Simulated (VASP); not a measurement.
# In3GaP4 (I-42m) in VASP: further runs

In3GaP4 is run at these levels: PBE; tasks: single point.

Everything below comes from runs of VASP 6.6.1. Logs are shortened: lines on timing, memory, paths and dates and some standing lists are left out, and cuts for length are marked.

## 1. The cell of the first run

It takes space group I-42m (No. 121, tetragonal). Conventional cell: a = 5.726 Å, b = 5.726 Å, c = 11.434 Å, α = 90.00°, β = 90.00°, γ = 90.00°. Within 3.1 Å of Ga (site symmetry -42m) lie 4 P at 2.36 Å. P (site symmetry m) has 1 Ga at 2.36 Å and 3 In at 2.52 to 2.53 Å within 3.1 Å. Within 3.3 Å of In (site symmetry -4) lie 4 P at 2.52 Å. In (site symmetry -42m) has 4 P at 2.53 Å within 3.3 Å.

## 2. Single point, PBE (23.43 Å³/atom)

INCAR reads:

```
PREC     = Accurate       # precision mode
ENCUT    = 520            # plane-wave cutoff, eV
EDIFF    = 1E-7           # SCF threshold, eV
ISMEAR   = 0              # smearing method
SIGMA    = 0.01           # smearing width, eV
LREAL    = F              # projectors in reciprocal space
LASPH    = T              # aspherical terms in the spheres
NELM     = 80             # most SCF steps
ALGO     = Normal         # electronic algorithm
ISIF     = 2              # what is computed and relaxed
LWAVE    = F              # write WAVECAR
LCHARG   = F              # write CHGCAR
GGA      = PE             # functional
NBANDS   = 46             # bands
```

KPOINTS reads:

```
Automatic mesh
0
Gamma
  6 6 6
```

POSCAR reads:

```
In3GaP4
1.0
   -2.8629237452      2.8629237452      5.7168750939
    2.8629237452     -2.8629237452      5.7168750939
    2.8629237452      2.8629237452     -5.7168750939
Ga P In
1 4 3
Direct
    0.0000000000      0.0000000000      0.0000000000
    0.3563799063      0.3563799063      0.4733745763
    0.1169946699      0.6436200937      0.0000000000
    0.8830053301      0.8830053301      0.5266254237
    0.6436200937      0.1169946699      0.0000000000
    0.7500000000      0.2500000000      0.5000000000
    0.5000000000      0.5000000000      0.0000000000
    0.2500000000      0.7500000000      0.5000000000
```

Potentials or basis: VASP PAW PBE potentials, release 64 (Ga_d, P, In_d).

The run is started by

```console
> cat potpaw_PBE.64/Ga_d/POTCAR potpaw_PBE.64/P/POTCAR potpaw_PBE.64/In_d/POTCAR > POTCAR
> mpirun -np 1 vasp_std > vasp.out
```

OUTCAR:

```text
PREC = Accurate
   ENCUT = 520
   EDIFF = 1E-7
   ISMEAR = 0
   LREAL = F
   LASPH = T
   NELM = 80
   ISIF = 2
   GGA = PE

 ion  position               nearest neighbor table
   1  0.000  0.000  0.000-   2 2.36   3 2.36   5 2.36   4 2.36
   2  0.356  0.356  0.473-   1 2.36   6 2.52   8 2.52   7 2.53
   3  0.117  0.644  0.000-   1 2.36   8 2.52   6 2.52   7 2.53
   4  0.883  0.883  0.527-   1 2.36   6 2.52   8 2.52   7 2.53
   5  0.644  0.117  0.000-   1 2.36   6 2.52   8 2.52   7 2.53
   6  0.750  0.250  0.500-   4 2.52   5 2.52   3 2.52   2 2.52
   7  0.500  0.500  0.000-   2 2.53   4 2.53   5 2.53   3 2.53
   8  0.250  0.750  0.500-   4 2.52   3 2.52   5 2.52   2 2.52

  LATTYP: Found a body centered tetragonal cell.
 ALAT       =     5.7258474904
 C/A-ratio  =     1.9968660023

  Lattice vectors:

 A1 = (  -2.8629237452,   2.8629237452,   5.7168750939)
 A2 = (   2.8629237452,  -2.8629237452,   5.7168750939)
 A3 = (   2.8629237452,   2.8629237452,  -5.7168750939)

Analysis of symmetry for initial positions (statically):
=====================================================================
 Subroutine PRICEL returns:
 Original cell was already a primitive cell.

 Routine SETGRP: Setting up the symmetry group for a
 body centered tetragonal supercell.

 Subroutine GETGRP returns: Found  8 space group operations
 (whereof  8 operations were pure point group operations)
 out of a pool of 16 trial point group operations.

The static configuration has the point symmetry D_2d.

Analysis of symmetry for dynamics (positions and initial velocities):
=====================================================================
 Subroutine PRICEL returns:
 Original cell was already a primitive cell.

 Routine SETGRP: Setting up the symmetry group for a
 body centered tetragonal supercell.

 Subroutine GETGRP returns: Found  8 space group operations
 (whereof  8 operations were pure point group operations)
 out of a pool of 16 trial point group operations.

The dynamic configuration has the point symmetry D_2d.

 Subroutine INISYM returns: Found  8 space group operations
 (whereof  8 operations are pure point group operations),
 and found     1 'primitive' translations

----------------------------------------------------------------------------------------

                                     Primitive cell

  volume of cell :     187.4296

  direct lattice vectors                    reciprocal lattice vectors
    -2.862923745  2.862923745  5.716875094     0.000000000  0.174646636  0.087460368
     2.862923745 -2.862923745  5.716875094     0.174646636  0.000000000  0.087460368
     2.862923745  2.862923745 -5.716875094     0.174646636  0.174646636  0.000000000

  length of vectors
     7.005378332  7.005378332  7.005378332     0.195322204  0.195322204  0.246987641

  position of ions in fractional coordinates (direct lattice)
     0.000000000  0.000000000  0.000000000
     0.356379906  0.356379906  0.473374576
     0.116994670  0.643620094  0.000000000
     0.883005330  0.883005330  0.526625424
     0.643620094  0.116994670  0.000000000
     0.750000000  0.250000000  0.500000000
     0.500000000  0.500000000  0.000000000
     0.250000000  0.750000000  0.500000000

  ion indices of the primitive-cell ions
   primitive index   ion index
                 1           1
                 2           2
                 3           3
                 4           4
                 5           5
                 6           6
                 7           7
                 8           8

----------------------------------------------------------------------------------------

 KPOINTS: Automatic mesh

Automatic generation of k-mesh.
 Grid dimensions read from file:
 generate k-points for:    6    6    6

 Generating k-lattice:

  Cartesian coordinates                     Fractional coordinates (reciprocal lattice)
     0.000000000  0.029107773  0.014576728     0.166666667  0.000000000  0.000000000
     0.029107773  0.000000000  0.014576728     0.000000000  0.166666667  0.000000000
     0.029107773  0.029107773  0.000000000     0.000000000  0.000000000  0.166666667

  Length of vectors
     0.032553701  0.032553701  0.041164607

  Shift w.r.t. Gamma in fractional coordinates (k-lattice)
     0.000000000  0.000000000  0.000000000

 Subroutine IBZKPT returns following result:
 ===========================================

 Found     30 irreducible k-points:

 Following reciprocal coordinates:
            Coordinates               Weight
  0.000000  0.000000  0.000000      1.000000
  0.166667  0.000000  0.000000      8.000000
  0.333333  0.000000 -0.000000      8.000000
  0.500000  0.000000  0.000000      4.000000
  0.166667  0.166667  0.000000      8.000000
  0.333333  0.166667 -0.000000     16.000000
[... 16 lines left out ...]
 -0.333333 -0.333333  0.166667      8.000000
 -0.166667 -0.333333  0.166667      8.000000
 [... further k-points ...]
   k-points           NKPTS =     30   k-points in BZ     NKDIM =     30   number of bands    NBANDS=     46
   number of dos      NEDOS =    301   number of ions     NIONS =      8
   total plane-waves  NPLWV = 157464
   dimension x,y,z NGX =    54 NGY =   54 NGZ =   54
   dimension x,y,z NGXF=   108 NGYF=  108 NGZF=  108
   ions per type =               1   4   3
   NGX,Y,Z   is equivalent  to a cutoff of  12.81, 12.81, 12.81 a.u.
   NGXF,Y,Z  is equivalent  to a cutoff of  25.63, 25.63, 25.63 a.u.
 SYSTEM =  unknown system
   PREC   = accura    normal or accurate (medium, high low for compatibility)
   ISTART =      0    job   : 0-new  1-cont  2-samecut
   ICHARG =      2    charge: 1-file 2-atom 10-const
   ISPIN  =      1    spin polarized calculation?
   LNONCOLLINEAR =      F non collinear calculations
   LSORBIT =      F    spin-orbit coupling
   LASPH  =      T    aspherical Exc in radial PAW
   ENCUT  =  520.0 eV  38.22 Ry    6.18 a.u.  13.03 13.03 13.03*2*pi/ulx,y,z
   NELM   =     80;   NELMIN=  2; NELMDL= -5     # of ELM steps
   EDIFF  = 0.1E-06   stopping-criterion for ELM
   LREAL  =      F    real-space projection
   EDIFFG = 0.1E-05   stopping-criterion for IOM
   NSW    =      0    number of steps for IOM
   IBRION =     -1    ionic relax: 0-MD 1-quasi-New 2-CG
   NFREE  =      0    steps in history (QN), initial steepest desc. (CG)
   ISIF   =      2    stress and relaxation
   ISYM   =      2    0-nonsym 1-usesym 2-fastsym
   POTIM  = 0.5000    time-step for ionic-motion
   TEBEG  =    0.0;   TEEND  =   0.0 temperature during run
   PSTRESS=    0.0 pullay stress
   NELECT =      72.0000    total number of electrons
   NUPDOWN=      -1.0000    fix difference up-down
   EMIN   =  10.00;   EMAX   =-10.00  energy-range for DOS
   EFERMI =   0.00;   METHOD = LEGACY
   ISMEAR =     0;   SIGMA  =   0.01  broadening in eV -4-tet -1-fermi 0-gaus
   EFERMI_NEDOS =   21; number of points for ismear=-14 and -15
   IALGO  =     38    algorithm
   IMIX   =      4    mixing-type and parameters
     AMIX     =   0.40;   BMIX     =  1.00
     AMIX_MAG =   1.60;   BMIX_MAG =  1.00
  volume/ion in A,a.u.               =      23.43       158.10
  Fermi-wavevector in a.u.,A,eV,Ry     =   1.190071  2.248908 19.269513  1.416269
  Thomas-Fermi vector in A             =   2.326164
   LORBIT       =      0    0 simple, 1 ext, 2 COOP (PROOUT), +10 PAW based schemes
   GGA     = PE    functional components
   LHFCALC =     F    Hartree Fock is set to
   AEXX    =    0.0000 exact exchange contribution
   IVDW    =     0    specifies the selected vdW correction
   LEPSILON=     F    determine dielectric tensor
   LRPA    =     F    only Hartree local field effects (RPA)
 non-spin polarized calculation
 Gauss-broadening in eV      SIGMA  =   0.01
  energy-cutoff  :      520.00
  volume of cell :      187.43
 maximum number of plane-waves:      5098
 NGX is ok and might be reduce to    54
   NGX = 27   NGY = 27   NGZ = 27

 number of electron      71.9999987 magnetization

 Free energy of the ion-electron system (eV)
  ---------------------------------------------------
  ext. energy  EPLUGINS =         0.00000000
  ---------------------------------------------------
  free energy    TOTEN  =       -34.10829480 eV

  energy without entropy =      -34.10829480  energy(sigma->0) =      -34.10829480

 E-fermi :   5.3971     XC(G=0):  -9.5051

 val. band max:        5.3089424480   @ k =   0.0000   0.0000   0.0000
 cond. band min:       6.3167418563   @ k =   0.0000   0.0000   0.0000
 fundamental gap:      1.0077994082
 Fermi energy:         5.3971125649

 k-point     1 :       0.0000    0.0000    0.0000
  band No.  band energies     occupation
      1      -9.2939      2.00000
      2      -9.2858      2.00000
      3      -9.2858      2.00000
      4      -9.1709      2.00000
      5      -9.1686      2.00000
      6      -9.0393      2.00000
[... 38 lines left out ...]
     45       9.7834      0.00000
     46       9.9197      0.00000

 k-point     2 :       0.1667    0.0000    0.0000
  band No.  band energies     occupation
      1      -9.2907      2.00000
      2      -9.2851      2.00000
      3      -9.2849      2.00000
      4      -9.1707      2.00000
      5      -9.1685      2.00000
      6      -9.0388      2.00000
[... 38 lines left out ...]
     45       9.8998      0.00000
     46      10.2909      0.00000

 k-point     3 :       0.3333    0.0000   -0.0000
  band No.  band energies     occupation
      1      -9.2861      2.00000
      2      -9.2829      2.00000
      3      -9.2813      2.00000
      4      -9.1705      2.00000
      5      -9.1681      2.00000
      6      -9.0499      2.00000
[... 1018 lines left out ...]
     45      10.4798      0.00000
     46      10.6564      0.00000

 k-point    24 :      -0.1667   -0.3333    0.1667
  band No.  band energies     occupation
      1      -9.2892      2.00000
      2      -9.2883      2.00000
      3      -9.2855      2.00000
      4      -9.1709      2.00000
      5      -9.1688      2.00000
      6      -9.0473      2.00000
[... 38 lines left out ...]
     45       9.9200      0.00000
     46      10.3893      0.00000

 [... further k-points ...]

------------------------ aborting loop because EDIFF is reached ----------------------------------------

  FORCE on cell =-STRESS in cart. coord.  units (eV):
  Direction    XX          YY          ZZ          XY          YZ          ZX
  --------------------------------------------------------------------------------------
  -------------------------------------------------------------------------------------
  Total        5.2899564      5.2899564      5.2869394      0.0000000      0.0000000      0.0000000
  in kB       45.2193610     45.2193610     45.1935714      0.0000000      0.0000000      0.0000000
  external PRESSURE =      45.2107645 kB  Pullay stress =       0.0000000 kB

 VOLUME and BASIS-vectors are now :
 -----------------------------------------------------------------------------
  energy-cutoff  :      520.00
  volume of cell :      187.43
      direct lattice vectors                 reciprocal lattice vectors
    -2.862923745  2.862923745  5.716875094     0.000000000  0.174646636  0.087460368
     2.862923745 -2.862923745  5.716875094     0.174646636  0.000000000  0.087460368
     2.862923745  2.862923745 -5.716875094     0.174646636  0.174646636  0.000000000

 POSITION                                       TOTAL-FORCE (eV/Angst)
 -----------------------------------------------------------------------------------
      0.00000      0.00000      0.00000        -0.000000      0.000000     -0.000000
      1.35524      1.35524      1.36854        -0.017238     -0.017238     -0.027846
      1.50769     -1.50769      4.34834         0.017238     -0.017238      0.027846
      1.50769      1.50769      7.08541         0.017238      0.017238     -0.027846
     -1.50769      1.50769      4.34834        -0.017238      0.017238      0.027846
      0.00000      2.86292      2.85844        -0.000000      0.000000     -0.000000
      0.00000      0.00000      5.71688        -0.000000      0.000000     -0.000000
      2.86292      0.00000      2.85844        -0.000000      0.000000     -0.000000
 -----------------------------------------------------------------------------------
    total drift:                                0.000005      0.000005      0.000004

  FREE ENERGIE OF THE ION-ELECTRON SYSTEM (eV)
  ---------------------------------------------------
  free  energy   TOTEN  =       -34.1082947990 eV

  energy  without entropy=      -34.1082947990  energy(sigma->0) =      -34.10829480
```

Wall time 8.5 min (1 thread of Intel Xeon Platinum 8488C (Sapphire Rapids), shared host); peak memory 0.53 GiB.

Results:

| Item | Value |
| --- | --- |
| Free energy | -34.1083 eV |
| Pressure | 4.5 GPa |
| Largest force | 0.037 eV/Å |
| Band gap on the k mesh | 1.01 eV |

Forces on the atoms (eV/Å):
```
Ga   0.000  0.000  0.000
P   -0.017 -0.017 -0.028
P    0.017 -0.017  0.028
P    0.017  0.017 -0.028
P   -0.017  0.017  0.028
In   0.000  0.000  0.000
In   0.000  0.000  0.000
In   0.000  0.000  0.000
```

Levels at points of the mesh, in eV from the valence-band top:
```tsv
k point	band 34	band 35	band 36	band 37	band 38	band 39
(0.00, 0.00, 0.00)	-0.04	0.00	0.00	1.01	1.70	2.13
(0.50, 0.00, 0.00)	-1.95	-1.17	-1.06	3.10	3.27	3.47
(0.50, 0.50, 0.00)	-0.99	-0.94	-0.83	1.43	1.69	2.78
(0.50, 0.50, 0.50)	-1.62	-1.37	-1.37	1.73	1.73	2.08
```

Caveat: the cell stands under pressure; spin-orbit coupling is left out, which moves the levels of the heavy elements. A k mesh can miss the band edges.

## 3. Single point, PBE (24.18 Å³/atom)

This run uses another cell than the first one, of 24.18 Å³/atom.

INCAR reads:

```
  PREC = Accurate
  ENCUT = 520
  EDIFF = 1E-6
  ISMEAR = 0
  SIGMA = 0.01
  LREAL = False
  LASPH = True
  NELM = 100
  ALGO = Normal
  ISIF = 2
  LWAVE = False
  LCHARG = False
  GGA = PE
  NBANDS = 46
```

KPOINTS is that of step 2.

Edit POSCAR of step 2 so:

```diff
@@ -2,5 +2,5 @@
 1.0
-   -2.8629237452      2.8629237452      5.7168750939
-    2.8629237452     -2.8629237452      5.7168750939
-    2.8629237452      2.8629237452     -5.7168750939
+   -2.8930619994      2.8930619994      5.7770571490
+    2.8930619994     -2.8930619994      5.7770571490
+    2.8930619994      2.8930619994     -5.7770571490
 Ga P In
```

Potentials or basis: VASP PAW PBE potentials, release 64 (Ga_d, P, In_d).

The run is started by

```console
> cat potpaw_PBE.64/Ga_d/POTCAR potpaw_PBE.64/P/POTCAR potpaw_PBE.64/In_d/POTCAR > POTCAR
> mpirun -np 1 vasp_std > vasp.out
```

Wall time 7.7 min (1 thread of Intel Xeon Platinum 8488C (Sapphire Rapids), shared host); peak memory 0.52 GiB.

The run converged. Its results:

```
Free energy            : -34.2315 eV
Pressure               : 2.1 GPa
Largest force          : 0.016 eV/Å
Band gap on the k mesh : 0.82 eV
```

Forces in eV/Å, atoms in the order of the input:
```
Ga   0.000  0.000  0.000
P   -0.007 -0.007 -0.012
P    0.007 -0.007  0.012
P    0.007  0.007 -0.012
P   -0.007  0.007  0.012
In   0.000  0.000  0.000
In   0.000  0.000  0.000
In   0.000  0.000  0.000
```

Levels at points of the mesh, in eV from the valence-band top:
```
           k point  band 34  band 35  band 36  band 37  band 38  band 39
(0.00, 0.00, 0.00)    -0.03     0.00     0.00     0.82     1.75     2.13
(0.50, 0.00, 0.00)    -1.86    -1.12    -1.01     3.00     3.24     3.38
(0.50, 0.50, 0.00)    -0.94    -0.89    -0.79     1.36     1.60     2.72
(0.50, 0.50, 0.50)    -1.55    -1.30    -1.30     1.79     1.79     2.08
```

Caveat: spin-orbit coupling is left out, which moves the levels of the heavy elements.

(Continued in part 2 of 2.)
